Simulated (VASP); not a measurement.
A run of VASP 6.6.1 is set up as follows.

The input INCAR:

```
SYSTEM = Li3SeF
  PREC = Accurate
  ENCUT = 600
  EDIFF = 1E-6
  ISMEAR = 0
  SIGMA = 0.1
  LREAL = .False.
  LASPH = .True.
  NELM = 60
  ALGO = Normal
  ISIF = 3
  LWAVE = .False.
  LCHARG = .False.
  GGA = PE
  IBRION = 2
  NSW = 80
  EDIFFG = -0.025
```

The input KPOINTS:

```
regular mesh
0
Gamma
  4 4 2
  0 0 0
```

The input POSCAR:

```
Li3SeF
1.0
    0.0314805084      4.0530871851     -0.0914548998
    0.0315287639     -0.0914548998      4.0558026696
    7.8499228377      0.0629610169      0.0630575278
Li Se F
6 2 2
Direct
    0.9462985264      0.9941561594      0.2532009862
    0.9551531163      0.9248883298      0.7338362766
    0.5848353593     -0.0068191025      0.5319175714
    0.5583186603      0.9954262095      0.9824914109
    1.0020109873      0.4486652778      0.5052900092
    1.0198013982      0.5286541648     -0.0000257762
    0.5275023498      0.5276437253      0.2643355361
    0.4581751936      0.5570857321      0.7121544898
   -0.0479447299     -0.0062156088      0.5276956781
   -0.0041508612      0.0365151127      0.9891038179
```

Potentials or basis: VASP PAW PBE potentials, release 64 (Li_sv, Se, F).

Launch:

```sh
$ cat potpaw_PBE.64/Li_sv/POTCAR potpaw_PBE.64/Se/POTCAR potpaw_PBE.64/F/POTCAR > POTCAR
$ mpirun -np 1 vasp_std > vasp.out
```

(1) Estimate the band gap on the k mesh.

(2) What does it give for the relaxed volume?

(3) Predict the relaxed cell.

Answers

(1) 3.78 eV (least direct gap 4.05 eV).

(2) 12.71 Å³/atom.

(3) a = 3.990 Å, b = 3.990 Å, c = 7.982 Å, α = 90.00°, β = 90.01°, γ = 89.99°.

Caveat: the cutoff is under 1.25 times the usual one of these potentials, so pressure, stress and relaxed cells hold a basis-set (Pulay) error.

The PBE cell relaxation behind this (10 atoms in its input) needed 14 min (wall time) on one MPI rank of Intel Xeon Platinum 8259CL (Skylake/Cascade Lake). The host was shared, so the time is rough.
